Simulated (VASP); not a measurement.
# Ta2H (C222) in VASP: single point with PBEsol

Aim: the single point of Ta2H with PBEsol.

All numbers are computed with VASP 6.6.1; they aren't measurements. Logs are shortened: lines on timing, memory, paths and dates and some standing lists are left out, and cuts for length are marked.

## (1) The cell of the first run

It takes space group C222 (No. 21, orthorhombic). The conventional cell has a = 3.375 Å, b = 4.731 Å, c = 4.758 Å, α = 90.00°, β = 90.00°, γ = 90.00°. Ta (site symmetry 2) has 2 H at 1.92 Å within 2.5 Å. H (site symmetry 222) has 4 Ta at 1.92 Å within 2.5 Å.

## (2) Single point, PBEsol

INCAR

```
SYSTEM = Ta2H
PREC     = Accurate       ! precision mode
ENCUT    = 520            ! plane-wave cutoff, eV
EDIFF    = 1E-6           ! SCF threshold, eV
ISMEAR   = 0              ! smearing method
SIGMA    = 0.1            ! smearing width, eV
LREAL    = .False.        ! projectors in reciprocal space
LASPH    = .True.         ! aspherical terms in the spheres
NELM     = 100            ! most SCF steps
ALGO     = Fast           ! electronic algorithm
ISIF     = 2              ! what is computed and relaxed
LWAVE    = .False.        ! write WAVECAR
LCHARG   = .True.         ! write CHGCAR
GGA      = PS             ! functional
LELF     = .True.         ! ELF
LVHAR    = .True.       
NBANDS   = 18             ! bands
```

KPOINTS

```
regular mesh
0
Gamma
  16 16 10
  0 0 0
```

POSCAR

```
Ta2H
1.0
    1.6876076504     -2.3656457611      0.0000000000
    1.6876076504      2.3656457611      0.0000000000
    0.0000000000      0.0000000000      4.7580068962
Ta H
2 1
Direct
    0.0000000000      0.5000000000      0.2642713373
    0.5000000000      0.0000000000      0.7357286627
    0.0000000000      0.0000000000      0.0000000000
```

Potentials or basis: VASP PAW PBE potentials, release 64 (Ta_pv, H).

The run is started by

```bash
cat potpaw_PBE.64/Ta_pv/POTCAR potpaw_PBE.64/H/POTCAR > POTCAR
mpirun -np 1 vasp_std > vasp.out
```

OUTCAR:

```text
SYSTEM = Ta2H
   PREC = Accurate
   ENCUT = 520
   EDIFF = 1E-6
   ISMEAR = 0
   LREAL = .False.
   LASPH = .True.
   NELM = 100
   ISIF = 2
   GGA = PS

 ion  position               nearest neighbor table
   1  0.000  0.500  0.264-   3 1.92   3 1.92   2 2.81   2 2.81   2 3.03   2 3.03   2 3.26   2 3.26
                             2 3.45   2 3.45
   2  0.500  0.000  0.736-   3 1.92   3 1.92   1 2.81   1 2.81   1 3.03   1 3.03   1 3.26   1 3.26
                             1 3.45   1 3.45
   3  0.000  0.000  0.000-   1 1.92   2 1.92   1 1.92   2 1.92

  LATTYP: Found a base centered orthorhombic cell.
 ALAT       =     3.3752153008
 B/A-ratio  =     1.4017747315
 C/A-ratio  =     1.4096898930

  Lattice vectors:

 A1 = (   1.6876076504,  -2.3656457611,   0.0000000000)
 A2 = (   1.6876076504,   2.3656457611,   0.0000000000)
 A3 = (   0.0000000000,   0.0000000000,   4.7580068962)

Analysis of symmetry for initial positions (statically):
=====================================================================
 Subroutine PRICEL returns:
 Original cell was already a primitive cell.

 Routine SETGRP: Setting up the symmetry group for a
 base centered orthorhombic supercell.

 Subroutine GETGRP returns: Found  4 space group operations
 (whereof  4 operations were pure point group operations)
 out of a pool of  8 trial point group operations.

The static configuration has the point symmetry D_2 .

Analysis of symmetry for dynamics (positions and initial velocities):
=====================================================================
 Subroutine PRICEL returns:
 Original cell was already a primitive cell.

 Routine SETGRP: Setting up the symmetry group for a
 base centered orthorhombic supercell.

 Subroutine GETGRP returns: Found  4 space group operations
 (whereof  4 operations were pure point group operations)
 out of a pool of  8 trial point group operations.

The dynamic configuration has the point symmetry D_2 .

 Subroutine INISYM returns: Found  4 space group operations
 (whereof  4 operations are pure point group operations),
 and found     1 'primitive' translations

----------------------------------------------------------------------------------------

                                     Primitive cell

  volume of cell :      37.9906

  direct lattice vectors                    reciprocal lattice vectors
     1.687607650 -2.365645761  0.000000000     0.296277396 -0.211358779  0.000000000
     1.687607650  2.365645761  0.000000000     0.296277396  0.211358779  0.000000000
     0.000000000  0.000000000  4.758006896     0.000000000  0.000000000  0.210172037

  length of vectors
     2.905907681  2.905907681  4.758006896     0.363940694  0.363940694  0.210172037

  position of ions in fractional coordinates (direct lattice)
     1.000000000  0.500000000  0.264271337
     0.500000000  1.000000000  0.735728663
     0.000000000  0.000000000  0.000000000

  ion indices of the primitive-cell ions
   primitive index   ion index
                 1           1
                 2           2
                 3           3

----------------------------------------------------------------------------------------

 KPOINTS: regular mesh

Automatic generation of k-mesh.
 Grid dimensions read from file:
 generate k-points for:   16   16   10

 Generating k-lattice:

  Cartesian coordinates                     Fractional coordinates (reciprocal lattice)
     0.018517337 -0.013209924  0.000000000     0.062500000 -0.000000000  0.000000000
     0.018517337  0.013209924  0.000000000    -0.000000000  0.062500000  0.000000000
     0.000000000  0.000000000  0.021017204     0.000000000  0.000000000  0.100000000

  Length of vectors
     0.022746293  0.022746293  0.021017204

  Shift w.r.t. Gamma in fractional coordinates (k-lattice)
     0.000000000  0.000000000  0.000000000

 Subroutine IBZKPT returns following result:
 ===========================================

 Found    438 irreducible k-points:

 Following reciprocal coordinates:
            Coordinates               Weight
  0.000000  0.000000  0.000000      1.000000
  0.062500  0.000000  0.000000      4.000000
  0.125000  0.000000  0.000000      4.000000
  0.187500  0.000000  0.000000      4.000000
  0.250000  0.000000  0.000000      4.000000
  0.312500  0.000000  0.000000      4.000000
[... 16 lines left out ...]
 -0.125000  0.062500  0.000000      4.000000
 -0.062500  0.062500  0.000000      2.000000
 [... further k-points ...]
   k-points           NKPTS =    438   k-points in BZ     NKDIM =    438   number of bands    NBANDS=     18
   number of dos      NEDOS =    301   number of ions     NIONS =      3
   total plane-waves  NPLWV =  20736
   dimension x,y,z NGX =    24 NGY =   24 NGZ =   36
   dimension x,y,z NGXF=    48 NGYF=   48 NGZF=   72
   ions per type =               2   1
   NGX,Y,Z   is equivalent  to a cutoff of  13.73, 13.73, 12.58 a.u.
   NGXF,Y,Z  is equivalent  to a cutoff of  27.46, 27.46, 25.16 a.u.
 SYSTEM =  Ta2H
   PREC   = accura    normal or accurate (medium, high low for compatibility)
   ISTART =      0    job   : 0-new  1-cont  2-samecut
   ICHARG =      2    charge: 1-file 2-atom 10-const
   ISPIN  =      1    spin polarized calculation?
   LNONCOLLINEAR =      F non collinear calculations
   LSORBIT =      F    spin-orbit coupling
   LASPH  =      T    aspherical Exc in radial PAW
   ENCUT  =  520.0 eV  38.22 Ry    6.18 a.u.   5.40  5.40  8.85*2*pi/ulx,y,z
   NELM   =    100;   NELMIN=  2; NELMDL= -5     # of ELM steps
   EDIFF  = 0.1E-05   stopping-criterion for ELM
   LREAL  =      F    real-space projection
   EDIFFG = 0.1E-04   stopping-criterion for IOM
   NSW    =      0    number of steps for IOM
   IBRION =     -1    ionic relax: 0-MD 1-quasi-New 2-CG
   NFREE  =      0    steps in history (QN), initial steepest desc. (CG)
   ISIF   =      2    stress and relaxation
   ISYM   =      2    0-nonsym 1-usesym 2-fastsym
   POTIM  = 0.5000    time-step for ionic-motion
   TEBEG  =    0.0;   TEEND  =   0.0 temperature during run
   PSTRESS=    0.0 pullay stress
   NELECT =      23.0000    total number of electrons
   NUPDOWN=      -1.0000    fix difference up-down
   EMIN   =  10.00;   EMAX   =-10.00  energy-range for DOS
   EFERMI =   0.00;   METHOD = LEGACY
   ISMEAR =     0;   SIGMA  =   0.10  broadening in eV -4-tet -1-fermi 0-gaus
   EFERMI_NEDOS =   21; number of points for ismear=-14 and -15
   IALGO  =     68    algorithm
   IMIX   =      4    mixing-type and parameters
     AMIX     =   0.40;   BMIX     =  1.00
     AMIX_MAG =   1.60;   BMIX_MAG =  1.00
  volume/ion in A,a.u.               =      12.66        85.46
  Fermi-wavevector in a.u.,A,eV,Ry     =   1.384922  2.617123 26.096101  1.918009
  Thomas-Fermi vector in A             =   2.509381
   LORBIT       =      0    0 simple, 1 ext, 2 COOP (PROOUT), +10 PAW based schemes
   GGA     = PS    functional components
   LHFCALC =     F    Hartree Fock is set to
   AEXX    =    0.0000 exact exchange contribution
   IVDW    =     0    specifies the selected vdW correction
   LEPSILON=     F    determine dielectric tensor
   LRPA    =     F    only Hartree local field effects (RPA)
 non-spin polarized calculation
 RMM-DIIS sequential band-by-band and
 Gauss-broadening in eV      SIGMA  =   0.10
  energy-cutoff  :      520.00
  volume of cell :       37.99
 maximum number of plane-waves:      1047
 NGX is ok and might be reduce to    24
   NGX = 11   NGY = 11   NGZ = 17

 number of electron      22.9999997 magnetization

 Free energy of the ion-electron system (eV)
  ---------------------------------------------------
  ext. energy  EPLUGINS =         0.00000000
  ---------------------------------------------------
  free energy    TOTEN  =       -28.96498353 eV

  energy without entropy =      -28.95809386  energy(sigma->0) =      -28.96153870

 E-fermi :   5.4381     XC(G=0): -12.7108

 val. band max:        5.4351880208   @ k =  -0.1875   0.0625   0.2000
 cond. band min:       5.4384182173   @ k =  -0.2500   0.1875   0.4000
 fundamental gap:      0.0032301965
 Fermi energy:         5.4380655048

 k-point     1 :       0.0000    0.0000    0.0000
  band No.  band energies     occupation
      1     -28.9770      2.00000
      2     -28.2272      2.00000
      3     -27.9167      2.00000
      4     -27.9165      2.00000
      5     -27.8909      2.00000
      6     -27.8547      2.00000
[... 10 lines left out ...]
     17       9.6886      0.00000
     18      12.5412      0.00000

 k-point     2 :       0.0625    0.0000    0.0000
  band No.  band energies     occupation
      1     -28.9642      2.00000
      2     -28.2404      2.00000
      3     -27.9364      2.00000
      4     -27.9216      2.00000
      5     -27.9099      2.00000
      6     -27.8671      2.00000
[... 10 lines left out ...]
     17       9.8098      0.00000
     18      12.5781      0.00000

 k-point     3 :       0.1250    0.0000    0.0000
  band No.  band energies     occupation
      1     -28.9268      2.00000
      2     -28.2847      2.00000
      3     -28.0092      2.00000
      4     -27.9615      2.00000
      5     -27.9355      2.00000
      6     -27.8814      2.00000
[... 10 lines left out ...]
     17       9.9828      0.00000
     18      12.7707      0.00000

 k-point     4 :       0.1875    0.0000    0.0000
  band No.  band energies     occupation
      1     -28.8674      2.00000
      2     -28.3672      2.00000
      3     -28.1395      2.00000
      4     -28.0021      2.00000
      5     -27.9631      2.00000
      6     -27.8940      2.00000
[... 375 lines left out ...]
      4     -28.0113      2.00000
      5     -27.9387      2.00000
      6     -27.8973      2.00000
[... 10 lines left out ...]
     17      10.3891      0.00000
     18      12.9274      0.00000

 k-point    23 :      -0.1250    0.0625    0.0000
  band No.  band energies     occupation
      1     -28.9398      2.00000
      2     -28.2772      2.00000
      3     -28.0109      2.00000
      4     -27.9782      2.00000
      5     -27.9188      2.00000
      6     -27.8850      2.00000
[... 10 lines left out ...]
     17      10.3792      0.00000
     18      12.5554      0.00000

 k-point    24 :      -0.0625    0.0625    0.0000
  band No.  band energies     occupation
      1     -28.9644      2.00000
      2     -28.2436      2.00000
      3     -27.9471      2.00000
      4     -27.9342      2.00000
      5     -27.9127      2.00000
      6     -27.8702      2.00000
[... 10 lines left out ...]
     17      10.0963      0.00000
     18      12.5006      0.00000

 [... further k-points ...]
[... 5 lines left out ...]
  --------------------------------------------------------------------------------------
  -------------------------------------------------------------------------------------
  Total        0.0322395      0.0430075      0.0524344      0.0000000      0.0000000      0.0000000
  in kB        1.3596344      1.8137529      2.2113160      0.0000000      0.0000000      0.0000000
  external PRESSURE =       1.7949011 kB  Pullay stress =       0.0000000 kB

 VOLUME and BASIS-vectors are now :
 -----------------------------------------------------------------------------
  energy-cutoff  :      520.00
  volume of cell :       37.99
      direct lattice vectors                 reciprocal lattice vectors
     1.687607650 -2.365645761  0.000000000     0.296277396 -0.211358779  0.000000000
     1.687607650  2.365645761  0.000000000     0.296277396  0.211358779  0.000000000
     0.000000000  0.000000000  4.758006896     0.000000000  0.000000000  0.210172037

 POSITION                                       TOTAL-FORCE (eV/Angst)
 -----------------------------------------------------------------------------------
      0.84380      1.18282      1.25740        -0.000000     -0.000000      0.015313
      0.84380     -1.18282      3.50060         0.000000     -0.000000     -0.015313
      0.00000      0.00000      0.00000         0.000000      0.000000      0.000000
 -----------------------------------------------------------------------------------
    total drift:                                0.000000     -0.000000      0.000000

  FREE ENERGIE OF THE ION-ELECTRON SYSTEM (eV)
  ---------------------------------------------------
  free  energy   TOTEN  =       -28.9649835267 eV

  energy  without entropy=      -28.9580938639  energy(sigma->0) =      -28.96153870
```

Wall time 2.2 min (1 thread of Intel Xeon Platinum 8488C (Sapphire Rapids), shared host); peak memory 0.37 GiB.

Results:

| Item | Value |
| --- | --- |
| Free energy | -28.9650 eV |
| Pressure | 0.2 GPa |
| Largest force | 0.015 eV/Å |
| Band gap on the k mesh | zero (an odd number of electrons rules out a gap without spin polarisation) |

Forces in eV/Å, atoms in the order of the input:
```
Ta   0.000  0.000  0.015
Ta   0.000  0.000 -0.015
H    0.000  0.000  0.000
```

Caveat: the PAW data sets were made with another functional, which shifts forces and pressure a little; spin-orbit coupling is left out, which moves the levels of the heavy elements.
